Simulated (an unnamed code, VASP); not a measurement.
One calculation of K, two programs

INCAR

```
PREC = Accurate
ENCUT = 520
EDIFF = 1E-6
ISMEAR = -1
SIGMA = 0.6
LREAL = F
LASPH = T
NELM = 80
ALGO = Normal
ISIF = 2
LWAVE = F
LCHARG = F
NBANDS = 10
```

File KPOINTS:

```
Automatic mesh
0
Gamma
  9 9 9
```

Contents of POSCAR:

```
K
1.0
   -2.5241928768      2.5241928768      2.5241928768
    2.5241928768     -2.5241928768      2.5241928768
    2.5241928768      2.5241928768     -2.5241928768
K
1
Direct
    0.0000000000      0.0000000000      0.0000000000
```

Input for the unnamed code:

```yaml
crystal:
  lattice:
    - [-2.5241928768, 2.5241928768, 2.5241928768]
    - [2.5241928768, -2.5241928768, 2.5241928768]
    - [2.5241928768, 2.5241928768, -2.5241928768]
  atoms:
    - { symbol: K, position: [0.0, 0.0, 0.0] }
hamiltonian:
  xc: lda
  pseudopotentials:
    kind: paw
    paw:
      K: "pseudopotentials/K.paw"
basis:
  ecutwfc: 420
  fft_grid_basis: typed
kpoints:
  mp_grid: { grid: [9, 9, 9], shift: [0, 0, 0] }
magnetization:
  spin_polarized: false
scf:
  occupations: { method: fermi_dirac, width: 0.6 }
  lower_state_search: "off"
output:
  stress: true
```

Alike in both runs: task single point; functional LDA; k mesh 9 × 9 × 9; occupations fermi-dirac, width 0.6 eV; no spin polarisation.

|  | VASP | unnamed code |
| --- | --- | --- |
| version | VASP 6.6.1 | unnamed code |
| potentials or method | VASP PAW LDA potentials, release 64 (K_sv), cutoff 520 eV | plane waves (420 eV) with PAW, scalar-relativistic |
| valence electrons in the cell | 9 | 9 |

```csv
,VASP,unnamed code,unnamed code less VASP
pressure (GPa),0.3,0.3,+0.01
```

LDA's correlation is that of Perdew and Zunger in VASP and of Perdew and Wang (1992) in the unnamed code.

Cost of the runs:

|  | unnamed code | VASP |
| --- | --- | --- |
| wall time | 0.55 s | not given |
| run on | 2 threads | 1 core |
| processor | Arm Neoverse V2 | Intel Xeon 8259CL |
| launch command | `dft run input.yaml --threads 2 --pin off --max-ram 5120MiB --backend cpu --events-out ev --progress --plain --runs-dir out` | `mpirun -np 1 vasp_std > vasp.out` |

Each time is that of a single run on a host shared with other jobs, which can slow it. A run may also have computed things that aren't shown. The unnamed code was a development build.
